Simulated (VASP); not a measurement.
# Ge (P6_3/mmc) in VASP: notebook

The runs below take Ge through single point, with PBEsol.

Everything below comes from runs of VASP 6.6.1. Logs are shortened: lines on timing, memory, paths and dates and some standing lists are left out, and cuts for length are marked.

### 1 The cell of the first run

Symmetry: P6_3/mmc, No. 194, hexagonal system. Conventional cell: a = 3.949 Å, b = 3.949 Å, c = 5.749 Å, α = 90.00°, β = 90.00°, γ = 120.00°. Within 3.6 Å of Ge (site symmetry -3m) lie 8 Ge at 2.70 to 2.87 Å. Ge (site symmetry -6m2) has 12 Ge at 2.70 to 3.67 Å within 3.7 Å.

This isn't the form of Ge at room conditions, which is diamond.

### 2 Single point, PBEsol (strain +0.040 along x and y, -0.080 along z)

Input file INCAR:

```
SYSTEM = Ge
ALGO = Normal
EDIFF = 1E-6
ENCUT = 520
GGA = PS
ISIF = 2
ISMEAR = 0
LASPH = .TRUE.
LCHARG = .FALSE.
LREAL = .FALSE.
LWAVE = .FALSE.
NBANDS = 36
NELM = 80
PREC = Accurate
SIGMA = 0.15
```

Input file KPOINTS:

```
k-points
0
G
  12 12 8
  0 0 0
```

Input file POSCAR:

```
Ge
1.0
    3.9489349877      0.0000000000      0.0000000000
   -1.9744674938      3.4198780172      0.0000000000
    0.0000000000      0.0000000000      5.7493951291
Ge
4
Direct
    0.0000000000      0.0000000000      0.0711500000
    0.0000000000      0.0000000000      0.5711500000
    0.3333333333      0.6666666667      0.8211500000
    0.6666666667      0.3333333333      0.3211500000
```

Potentials or basis: VASP PAW PBE potentials, release 64 (Ge_d).

Started as:

```console
cat potpaw_PBE.64/Ge_d/POTCAR > POTCAR
mpirun -np 1 vasp_std > vasp.out
```

OUTCAR:

```text
SYSTEM = Ge
   EDIFF = 1E-6
   ENCUT = 520
   GGA = PS
   ISIF = 2
   ISMEAR = 0
   LASPH = .TRUE.
   LREAL = .FALSE.
   NELM = 80
   PREC = Accurate

 ion  position               nearest neighbor table
   1  0.000  0.000  0.071-   3 2.70   4 2.70   3 2.70   4 2.70   4 2.70   3 2.70   2 2.87   2 2.87

   2  0.000  0.000  0.571-   3 2.70   4 2.70   3 2.70   4 2.70   4 2.70   3 2.70   1 2.87   1 2.87

   3  0.333  0.667  0.821-   1 2.70   2 2.70   1 2.70   2 2.70   1 2.70   2 2.70
   4  0.667  0.333  0.321-   1 2.70   2 2.70   1 2.70   2 2.70   1 2.70   2 2.70

  LATTYP: Found a hexagonal cell.
 ALAT       =     3.9489349877
 C/A-ratio  =     1.4559356249

  Lattice vectors:

 A1 = (   3.9489349877,   0.0000000000,   0.0000000000)
 A2 = (  -1.9744674938,   3.4198780172,   0.0000000000)
 A3 = (   0.0000000000,   0.0000000000,   5.7493951291)

Analysis of symmetry for initial positions (statically):
=====================================================================
 Subroutine PRICEL returns:
 Original cell was already a primitive cell.

 Routine SETGRP: Setting up the symmetry group for a
 hexagonal supercell.

 Subroutine GETGRP returns: Found 24 space group operations
 (whereof  6 operations were pure point group operations)
 out of a pool of 24 trial point group operations.

The static configuration has the point symmetry C_3v.
 The point group associated with its full space group is D_6h.

Analysis of symmetry for dynamics (positions and initial velocities):
=====================================================================
 Subroutine PRICEL returns:
 Original cell was already a primitive cell.

 Routine SETGRP: Setting up the symmetry group for a
 hexagonal supercell.

 Subroutine GETGRP returns: Found 24 space group operations
 (whereof  6 operations were pure point group operations)
 out of a pool of 24 trial point group operations.

The dynamic configuration has the point symmetry C_3v.
 The point group associated with its full space group is D_6h.

 Subroutine INISYM returns: Found 24 space group operations
 (whereof  6 operations are pure point group operations),
 and found     1 'primitive' translations

----------------------------------------------------------------------------------------

                                     Primitive cell

  volume of cell :      77.6449

  direct lattice vectors                    reciprocal lattice vectors
     3.948934988  0.000000000  0.000000000     0.253232834  0.146204045  0.000000000
    -1.974467494  3.419878017  0.000000000     0.000000000  0.292408090  0.000000000
     0.000000000  0.000000000  5.749395129     0.000000000  0.000000000  0.173931340

  length of vectors
     3.948934988  3.948934988  5.749395129     0.292408090  0.292408090  0.173931340

  position of ions in fractional coordinates (direct lattice)
     0.000000000  0.000000000  0.071150000
     0.000000000  0.000000000  0.571150000
     0.333333333  0.666666667  0.821150000
     0.666666667  0.333333333  0.321150000

  ion indices of the primitive-cell ions
   primitive index   ion index
                 1           1
                 2           2
                 3           3
                 4           4

----------------------------------------------------------------------------------------

 KPOINTS: k-points

Automatic generation of k-mesh.
 Grid dimensions read from file:
 generate k-points for:   12   12    8

 Generating k-lattice:

  Cartesian coordinates                     Fractional coordinates (reciprocal lattice)
     0.021102736  0.012183670  0.000000000     0.083333333  0.000000000  0.000000000
     0.000000000  0.024367341  0.000000000     0.000000000  0.083333333  0.000000000
     0.000000000  0.000000000  0.021741418     0.000000000  0.000000000  0.125000000

  Length of vectors
     0.024367341  0.024367341  0.021741418

  Shift w.r.t. Gamma in fractional coordinates (k-lattice)
     0.000000000  0.000000000  0.000000000

 Subroutine IBZKPT returns following result:
 ===========================================

 Found     95 irreducible k-points:

 Following reciprocal coordinates:
            Coordinates               Weight
  0.000000  0.000000  0.000000      1.000000
  0.083333  0.000000  0.000000      6.000000
  0.166667  0.000000  0.000000      6.000000
  0.250000  0.000000  0.000000      6.000000
  0.333333  0.000000  0.000000      6.000000
  0.416667  0.000000  0.000000      6.000000
[... 16 lines left out ...]
  0.250000  0.000000  0.125000     12.000000
  0.333333  0.000000  0.125000     12.000000
 [... further k-points ...]
   k-points           NKPTS =     95   k-points in BZ     NKDIM =     95   number of bands    NBANDS=     36
   number of dos      NEDOS =    301   number of ions     NIONS =      4
   total plane-waves  NPLWV =  43200
   dimension x,y,z NGX =    30 NGY =   30 NGZ =   48
   dimension x,y,z NGXF=    60 NGYF=   60 NGZF=   96
   ions per type =               4
   NGX,Y,Z   is equivalent  to a cutoff of  12.63, 12.63, 13.88 a.u.
   NGXF,Y,Z  is equivalent  to a cutoff of  25.26, 25.26, 27.76 a.u.
 SYSTEM =  Ge
   PREC   = accura    normal or accurate (medium, high low for compatibility)
   ISTART =      0    job   : 0-new  1-cont  2-samecut
   ICHARG =      2    charge: 1-file 2-atom 10-const
   ISPIN  =      1    spin polarized calculation?
   LNONCOLLINEAR =      F non collinear calculations
   LSORBIT =      F    spin-orbit coupling
   LASPH  =      T    aspherical Exc in radial PAW
   ENCUT  =  520.0 eV  38.22 Ry    6.18 a.u.   7.34  7.34 10.69*2*pi/ulx,y,z
   NELM   =     80;   NELMIN=  2; NELMDL= -5     # of ELM steps
   EDIFF  = 0.1E-05   stopping-criterion for ELM
   LREAL  =      F    real-space projection
   EDIFFG = 0.1E-04   stopping-criterion for IOM
   NSW    =      0    number of steps for IOM
   IBRION =     -1    ionic relax: 0-MD 1-quasi-New 2-CG
   NFREE  =      0    steps in history (QN), initial steepest desc. (CG)
   ISIF   =      2    stress and relaxation
   ISYM   =      2    0-nonsym 1-usesym 2-fastsym
   POTIM  = 0.5000    time-step for ionic-motion
   TEBEG  =    0.0;   TEEND  =   0.0 temperature during run
   PSTRESS=    0.0 pullay stress
   NELECT =      56.0000    total number of electrons
   NUPDOWN=      -1.0000    fix difference up-down
   EMIN   =  10.00;   EMAX   =-10.00  energy-range for DOS
   EFERMI =   0.00;   METHOD = LEGACY
   ISMEAR =     0;   SIGMA  =   0.15  broadening in eV -4-tet -1-fermi 0-gaus
   EFERMI_NEDOS =   21; number of points for ismear=-14 and -15
   IALGO  =     38    algorithm
   IMIX   =      4    mixing-type and parameters
     AMIX     =   0.40;   BMIX     =  1.00
     AMIX_MAG =   1.60;   BMIX_MAG =  1.00
  volume/ion in A,a.u.               =      19.41       130.99
  Fermi-wavevector in a.u.,A,eV,Ry     =   1.468137  2.774377 29.326355  2.155426
  Thomas-Fermi vector in A             =   2.583671
   LORBIT       =      0    0 simple, 1 ext, 2 COOP (PROOUT), +10 PAW based schemes
   GGA     = PS    functional components
   LHFCALC =     F    Hartree Fock is set to
   AEXX    =    0.0000 exact exchange contribution
   IVDW    =     0    specifies the selected vdW correction
   LEPSILON=     F    determine dielectric tensor
   LRPA    =     F    only Hartree local field effects (RPA)
 non-spin polarized calculation
 Gauss-broadening in eV      SIGMA  =   0.15
  energy-cutoff  :      520.00
  volume of cell :       77.64
 maximum number of plane-waves:      2118
 NGX is ok and might be reduce to    30

 number of electron      56.0000033 magnetization

 Free energy of the ion-electron system (eV)
  ---------------------------------------------------
  ext. energy  EPLUGINS =         0.00000000
  ---------------------------------------------------
  free energy    TOTEN  =       -18.75055837 eV

  energy without entropy =      -18.72636855  energy(sigma->0) =      -18.73846346

 E-fermi :   6.3166     XC(G=0): -11.1373

 val. band max:        6.3110399391   @ k =   0.1667   0.0000   0.1250
 cond. band min:       6.3180214047   @ k =   0.4167   0.0833   0.0000
 fundamental gap:      0.0069814655
 Fermi energy:         6.3166021182

 k-point     1 :       0.0000    0.0000    0.0000
  band No.  band energies     occupation
      1     -18.4486      2.00000
      2     -18.4486      2.00000
      3     -18.4482      2.00000
      4     -18.4482      2.00000
      5     -18.4255      2.00000
      6     -18.3273      2.00000
[... 28 lines left out ...]
     35      11.0693      0.00000
     36      13.1395      0.00000

 k-point     2 :       0.0833    0.0000    0.0000
  band No.  band energies     occupation
      1     -18.4466      2.00000
      2     -18.4464      2.00000
      3     -18.4453      2.00000
      4     -18.4434      2.00000
      5     -18.4239      2.00000
      6     -18.3313      2.00000
[... 28 lines left out ...]
     35      11.0044      0.00000
     36      12.2652      0.00000

 k-point     3 :       0.1667    0.0000    0.0000
  band No.  band energies     occupation
      1     -18.4414      2.00000
      2     -18.4411      2.00000
      3     -18.4358      2.00000
      4     -18.4293      2.00000
      5     -18.4196      2.00000
      6     -18.3405      2.00000
[... 28 lines left out ...]
     35      11.7566      0.00000
     36      12.2903      0.00000

 k-point     4 :       0.2500    0.0000    0.0000
  band No.  band energies     occupation
      1     -18.4347      2.00000
      2     -18.4341      2.00000
      3     -18.4211      2.00000
      4     -18.4134      2.00000
      5     -18.4072      2.00000
      6     -18.3487      2.00000
[... 28 lines left out ...]
     35      11.8684      0.00000
     36      13.2376      0.00000

 k-point     5 :       0.3333    0.0000    0.0000
  band No.  band energies     occupation
      1     -18.4280      2.00000
      2     -18.4280      2.00000
      3     -18.4114      2.00000
      4     -18.3990      2.00000
      5     -18.3804      2.00000
      6     -18.3571      2.00000
[... 655 lines left out ...]
 k-point    22 :       0.1667    0.0000    0.1250
  band No.  band energies     occupation
      1     -18.4431      2.00000
      2     -18.4366      2.00000
      3     -18.4359      2.00000
      4     -18.4270      2.00000
      5     -18.4139      2.00000
      6     -18.3522      2.00000
[... 28 lines left out ...]
     35      11.6144      0.00000
     36      12.3067      0.00000

 k-point    23 :       0.2500    0.0000    0.1250
  band No.  band energies     occupation
      1     -18.4371      2.00000
      2     -18.4302      2.00000
      3     -18.4218      2.00000
      4     -18.4113      2.00000
      5     -18.4018      2.00000
      6     -18.3603      2.00000
[... 28 lines left out ...]
     35      11.8943      0.00000
     36      13.2013      0.00000

 k-point    24 :       0.3333    0.0000    0.1250
  band No.  band energies     occupation
      1     -18.4306      2.00000
      2     -18.4254      2.00000
      3     -18.4097      2.00000
      4     -18.3977      2.00000
      5     -18.3789      2.00000
      6     -18.3619      2.00000
[... 28 lines left out ...]
     35      13.0234      0.00000
     36      14.4502      0.00000

 [... further k-points ...]

------------------------ aborting loop because EDIFF is reached ----------------------------------------

  FORCE on cell =-STRESS in cart. coord.  units (eV):
  Direction    XX          YY          ZZ          XY          YZ          ZX
  --------------------------------------------------------------------------------------
  -------------------------------------------------------------------------------------
  Total        0.2267336      0.2267336      2.9720498      0.0000000      0.0000000      0.0000000
  in kB        4.6785770      4.6785770     61.3273082      0.0000000      0.0000000      0.0000000
  external PRESSURE =      23.5614874 kB  Pullay stress =       0.0000000 kB

 VOLUME and BASIS-vectors are now :
 -----------------------------------------------------------------------------
  energy-cutoff  :      520.00
  volume of cell :       77.64
      direct lattice vectors                 reciprocal lattice vectors
     3.948934988  0.000000000  0.000000000     0.253232834  0.146204045  0.000000000
    -1.974467494  3.419878017  0.000000000     0.000000000  0.292408090  0.000000000
     0.000000000  0.000000000  5.749395129     0.000000000  0.000000000  0.173931340

 POSITION                                       TOTAL-FORCE (eV/Angst)
 -----------------------------------------------------------------------------------
      0.00000      0.00000      0.40907        -0.000000     -0.000000     -0.000000
      0.00000      0.00000      3.28377        -0.000000     -0.000000     -0.000000
     -0.00000      2.27992      4.72112        -0.000000      0.000000      0.000000
      1.97447      1.13996      1.84642         0.000000     -0.000000      0.000000
 -----------------------------------------------------------------------------------
    total drift:                                0.000001      0.000001      0.000384

  FREE ENERGIE OF THE ION-ELECTRON SYSTEM (eV)
  ---------------------------------------------------
  free  energy   TOTEN  =       -18.7505583726 eV

  energy  without entropy=      -18.7263685488  energy(sigma->0) =      -18.73846346
```

Wall time 2.7 min (1 thread of Intel Xeon 6975P-C (Granite Rapids), shared host); peak memory 0.31 GiB.

What came out:

- Free energy: -18.7506 eV
- Pressure: 2.4 GPa
- Band gap on the k mesh: zero (bands 28 and 29 overlap by 4.08 eV)

Caveat: the cell differs from its parent crystal (strain +0.040 along x and y, -0.080 along z); the stress differs along the axes, from 0 to 6 GPa; the PAW data sets were made with another functional, which shifts forces and pressure a little.

(Part 1 of 2 ends here.)

The gap in the log of VASP goes by the Fermi energy; the results here count the filled bands.